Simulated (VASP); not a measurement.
Wanted: the native input for a VASP 6.6.1 run.

```
Task                   : single point
Functional             : PBEsol
Potentials or basis    : VASP PAW PBE potentials, release 64 (Cs_sv, I)
Cutoff                 : 500 eV
k mesh                 : 6 × 6 × 6
Occupations            : gaussian, width 0.02 eV
Spin                   : no spin polarisation
Dipole correction      : no
Further INCAR settings : ALGO = Normal; EDIFF = 1e-06; NBANDS = 15
```

The structure of CsI lies in POSCAR:

```
CsI
1.0
    0.0000000000      4.0147814312      4.0147814312
    4.0147814312      0.0000000000      4.0147814312
    4.0147814312      4.0147814312      0.0000000000
Cs I
1 1
Direct
    0.0000000000      0.0000000000      0.0000000000
    0.5000000000      0.5000000000      0.5000000000
```

These files were run (other wordings do the same):

INCAR

```
SYSTEM = CsI
ALGO     = Normal         ! electronic algorithm
EDIFF    = 1E-6           ! SCF threshold, eV
ENCUT    = 500            ! plane-wave cutoff, eV
GGA      = PS             ! functional
GGA_COMPAT= .FALSE.      
ISIF     = 2              ! what is computed and relaxed
ISMEAR   = 0              ! smearing method
LASPH    = .TRUE.         ! aspherical terms in the spheres
LCHARG   = .FALSE.        ! write CHGCAR
LREAL    = .FALSE.        ! projectors in reciprocal space
LWAVE    = .FALSE.        ! write WAVECAR
NBANDS   = 15             ! bands
NELM     = 120            ! most SCF steps
PREC     = Accurate       ! precision mode
SIGMA    = 0.02           ! smearing width, eV
```

KPOINTS

```
k-points
0
G
  6 6 6
  0 0 0
```

Potentials or basis: VASP PAW PBE potentials, release 64 (Cs_sv, I).

Launch:

```bash
$ cat potpaw_PBE.64/Cs_sv/POTCAR potpaw_PBE.64/I/POTCAR > POTCAR
$ mpirun -np 1 vasp_std > vasp.out
```

Results of the run:

- Pressure: -1.0 GPa
- Band gap on the k mesh: 3.64 eV, direct

Caveat: the PAW data sets were made with another functional, which shifts forces and pressure a little; spin-orbit coupling is left out, which moves the levels of the heavy elements.

It took 26 s on 1 thread of Intel(R) Xeon(R) 6975P-C (Granite Rapids) (shared host), peak memory 0.26 GiB.
